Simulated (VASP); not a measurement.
# Ta2W in VASP: further runs, part 2 of 2

VASP 6.6.1.

## Step 3: Single point, PBE

INCAR

```
PREC     = Accurate       # precision mode
ENCUT    = 520            # plane-wave cutoff, eV
EDIFF    = 1E-7           # SCF threshold, eV
ISMEAR   = 0              # smearing method
SIGMA    = 0.2            # smearing width, eV
LREAL    = False          # projectors in reciprocal space
LASPH    = True           # aspherical terms in the spheres
NELM     = 100            # most SCF steps
ALGO     = Fast           # electronic algorithm
ISIF     = 2              # what is computed and relaxed
LWAVE    = False          # write WAVECAR
LCHARG   = False          # write CHGCAR
GGA      = PE             # functional
NBANDS   = 45             # bands
```

KPOINTS

```
Automatic mesh
0
Gamma
  8 4 4
```

POSCAR

```
Ta2W
1.0
   -1.6250491000     -2.3377311000      0.0000000000
   -4.8751473000      2.3377311000      0.0000000000
   -1.6250491000      0.0000000000     -6.8871124000
Ta W
4 2
Direct
    0.0816875000      0.0816875000      0.6732500000
    0.5816875000      0.5816875000      0.6732500000
    0.4183125000      0.4183125000      0.3267500000
    0.9183125000      0.9183125000      0.3267500000
    0.2500000000      0.2500000000      0.0000000000
    0.7500000000      0.7500000000      0.0000000000
```

Potentials or basis: VASP PAW PBE potentials, release 64 (Ta_pv, W_sv).

Run with:

```
cat potpaw_PBE.64/Ta_pv/POTCAR potpaw_PBE.64/W_sv/POTCAR > POTCAR
mpirun -np 1 vasp_std > vasp.out
```

It took 4.1 min on 1 thread of AMD EPYC 9R45 (Zen 5), shared host; peak memory 0.36 GiB.

Results (log left out):

```yaml
Free_energy: -73.4473 eV
Pressure: 0.3 GPa
Largest_force: 0.019 eV/Å
Band_gap_on_the_k_mesh: zero (bands 36 and 37 overlap by 1.97 eV)
```

Forces in eV/Å, atoms in the order of the input:
```
Ta  -0.009  0.000  0.017
Ta  -0.009  0.000  0.017
Ta   0.009  0.000 -0.017
Ta   0.009  0.000 -0.017
W    0.000  0.000  0.000
W    0.000  0.000  0.000
```

Stress tensor (GPa, compression positive):
```
 0.61 -0.28 -0.22
-0.28 -0.07  0.01
-0.22  0.01  0.34
```

Levels at points of the mesh, in eV from the Fermi level:
| k point | band 34 | band 35 | band 36 | band 37 | band 38 | band 39 |
| --- | --- | --- | --- | --- | --- | --- |
| (0.00, 0.00, 0.00) | -0.26 | 0.05 | 0.13 | 0.16 | 0.56 | 1.51 |
| (0.50, 0.00, 0.00) | -1.27 | -0.49 | -0.49 | 0.72 | 0.72 | 1.42 |
| (0.00, 0.50, 0.00) | -0.68 | -0.58 | -0.58 | -0.39 | -0.39 | 2.08 |
| (0.50, 0.50, 0.00) | -0.26 | 1.27 | 1.50 | 2.39 | 2.54 | 2.76 |
| (0.00, 0.00, 0.50) | -0.16 | 0.02 | 0.14 | 0.76 | 1.51 | 1.61 |
| (0.50, 0.00, 0.50) | -0.96 | -0.73 | -0.73 | 0.62 | 0.62 | 2.74 |
| (0.00, 0.50, 0.50) | -0.77 | -0.48 | -0.48 | -0.33 | -0.33 | 2.27 |
| (0.50, 0.50, 0.50) | -0.33 | -0.26 | -0.16 | 1.50 | 1.51 | 1.87 |

Caveat: spin-orbit coupling is left out, which moves the levels of the heavy elements.

## Step 4: Single point, PBE

INCAR

```
PREC = Accurate
ENCUT = 520
EDIFF = 1E-6
ISMEAR = 0
SIGMA = 0.2
LREAL = False
LASPH = True
NELM = 100
ALGO = Fast
ISIF = 2
LWAVE = False
LCHARG = False
GGA = PE
NBANDS = 45
```

KPOINTS

```
regular mesh
0
Gamma
  8 4 4
```

POSCAR

```
Ta2W
1.0
   -1.6236652221     -2.3304062779      0.0030689663
   -4.8902299603      2.3438247529      0.0095858137
   -1.6151463681      0.0028160497     -6.8837487351
Ta W
4 2
Direct
    0.0820506021      0.0820086172      0.6730498183
    0.5821360429      0.5820429766      0.6730867323
    0.4178873375      0.4179993004      0.3269410301
    0.9178685339      0.9179563126      0.3269076857
    0.2500025170      0.2499653672      0.0000267367
    0.7500549665      0.7500274260     -0.0000120031
```

Potentials or basis: VASP PAW PBE potentials, release 64 (Ta_pv, W_sv).

Run with:

```
cat potpaw_PBE.64/Ta_pv/POTCAR potpaw_PBE.64/W_sv/POTCAR > POTCAR
mpirun -np 1 vasp_std > vasp.out
```

OUTCAR:

```text
PREC = Accurate
   ENCUT = 520
   EDIFF = 1E-6
   ISMEAR = 0
   LREAL = False
   LASPH = True
   NELM = 100
   ISIF = 2
   GGA = PE

 ion  position               nearest neighbor table
   1  0.082  0.082  0.673-   5 2.77   6 2.78   2 2.85   2 2.85   4 2.88   3 2.89   5 3.24   6 3.24
                             2 3.26   2 3.26   4 3.34   3 3.34
   2  0.582  0.582  0.673-   6 2.77   5 2.79   1 2.85   1 2.85   3 2.88   4 2.89   6 3.24   5 3.24
                             1 3.26   1 3.26   3 3.34   4 3.34
   3  0.418  0.418  0.327-   5 2.77   6 2.79   4 2.85   4 2.85   2 2.88   1 2.89   5 3.24   6 3.24
                             4 3.26   4 3.26   2 3.34   1 3.34
[... 1372 lines left out ...]
  Total        0.1529086      0.0305983      0.1485441     -0.0181367      0.0081892      0.0347465
  in kB        2.3400447      0.4682624      2.2732537     -0.2775558      0.1253241      0.5317449
  external PRESSURE =       1.6938536 kB  Pullay stress =       0.0000000 kB

 VOLUME and BASIS-vectors are now :
 -----------------------------------------------------------------------------
  energy-cutoff  :      520.00
  volume of cell :      104.69
      direct lattice vectors                 reciprocal lattice vectors
    -1.623665222 -2.330406278  0.003068966    -0.154110654 -0.321688681  0.036027662
    -4.890229960  2.343824753  0.009585814    -0.153228027  0.106806050  0.035995861
    -1.615146368  0.002816050 -6.883748735    -0.000282081  0.000005313 -0.145203496

 POSITION                                       TOTAL-FORCE (eV/Angst)
 -----------------------------------------------------------------------------------
     -1.62134      0.00290     -4.63207         0.002528     -0.000078      0.005686
     -4.87865      0.00949     -4.62599         0.007790     -0.000512      0.007660
     -3.25068      0.00679     -2.24529        -0.003546     -0.001601     -0.006291
     -6.50733      0.01344     -2.23873        -0.007546      0.000843     -0.008714
     -1.62835      0.00327      0.00298        -0.002250      0.001279      0.003110
     -6.50077      0.01282     -6.87417         0.003024      0.000069     -0.001450
 -----------------------------------------------------------------------------------
    total drift:                               -0.000001      0.000003     -0.000161

  FREE ENERGIE OF THE ION-ELECTRON SYSTEM (eV)
  ---------------------------------------------------
  free  energy   TOTEN  =       -73.4485865268 eV

  energy  without entropy=      -73.3419539405  energy(sigma->0) =      -73.39527023
```

OSZICAR:

```text
N       E                     dE             d eps       ncg     rms          rms(c)
DAV:   1     0.842583670406E+03    0.84258E+03   -0.41115E+04  6160   0.175E+03
DAV:   2    -0.300650361130E+02   -0.87265E+03   -0.85429E+03  6446   0.542E+02
DAV:   3    -0.752867459200E+02   -0.45222E+02   -0.43342E+02  7420   0.113E+02
DAV:   4    -0.766190539997E+02   -0.13323E+01   -0.13072E+01  7528   0.172E+01
DAV:   5    -0.766523230228E+02   -0.33269E-01   -0.33102E-01  7727   0.245E+00    0.385E+01
RMM:   6    -0.742750346529E+02    0.23773E+01   -0.46268E+00  6886   0.106E+01    0.166E+01
RMM:   7    -0.739356262251E+02    0.33941E+00   -0.32718E+00  7337   0.779E+00    0.513E+00
RMM:   8    -0.734315116158E+02    0.50411E+00   -0.10349E+00  7329   0.413E+00    0.151E+00
RMM:   9    -0.734485706283E+02   -0.17059E-01   -0.27487E-01  8687   0.160E+00    0.740E-01
RMM:  10    -0.734479694267E+02    0.60120E-03   -0.31517E-02  8164   0.692E-01    0.176E-01
RMM:  11    -0.734485973961E+02   -0.62797E-03   -0.73751E-03  8968   0.295E-01    0.880E-02
RMM:  12    -0.734486108775E+02   -0.13481E-04   -0.91131E-04  8806   0.117E-01    0.523E-02
RMM:  13    -0.734485842996E+02    0.26578E-04   -0.16115E-04  8265   0.575E-02    0.220E-02
RMM:  14    -0.734485850217E+02   -0.72211E-06   -0.48408E-05  8865   0.291E-02    0.134E-02
RMM:  15    -0.734485862085E+02   -0.11868E-05   -0.11238E-05  7292   0.131E-02    0.443E-03
RMM:  16    -0.734485865268E+02   -0.31833E-06   -0.17289E-06  5082   0.574E-03
   1 F= -.73448587E+02 E0= -.73395270E+02  d E =-.106633E+00
```

Run time: 3.5 min. Hardware: 1 thread of AMD EPYC 9R45 (Zen 5), shared host; peak memory 0.36 GiB.

What came out:

- Free energy: -73.4486 eV
- Pressure: 0.2 GPa
- Largest force: 0.012 eV/Å
- Band gap on the k mesh: zero (bands 36 and 37 overlap by 2.01 eV)

Forces on the atoms (eV/Å):
```
Ta   0.003  0.000  0.006
Ta   0.008 -0.001  0.008
Ta  -0.004 -0.002 -0.006
Ta  -0.008  0.001 -0.009
W   -0.002  0.001  0.003
W    0.003  0.000 -0.001
```

Caveat: spin-orbit coupling is left out, which moves the levels of the heavy elements.

## Step 5: The runs side by side

| cell | k mesh | smearing | gap on the mesh (eV) | pressure (GPa) | largest force (eV/Å) |
| --- | --- | --- | --- | --- | --- |
| a = 7.273, b = 7.076, c = 2.847 Å, angles 82.5, 74.7, 22.8°, 3 atoms, atomic positions A | 6 × 6 × 6 | gaussian 0.1 eV | none | 0.8 | 0.14 |
| a = 2.847, b = 5.407, c = 7.076 Å, angles 78.0, 82.5, 80.8°, 6 atoms, atomic positions B | 8 × 4 × 4 | gaussian 0.2 eV | none | 0.3 | 0.02 |
| a = 2.840, b = 5.423, c = 7.071 Å, angles 78.2, 82.6, 80.7°, 6 atoms, atomic positions C | 8 × 4 × 4 | gaussian 0.2 eV | none | 0.2 | 0.01 |

Alike in all rows: task single point; level PBE; potentials or basis VASP PAW PBE potentials, release 64 (Ta_pv, W_sv); no spin polarisation; cutoff (eV) 520.

Caveats: some runs use coarse meshes; spin-orbit coupling is left out, which moves the levels of the heavy elements.

Absolute energies hang on the potentials; compare differences alone.
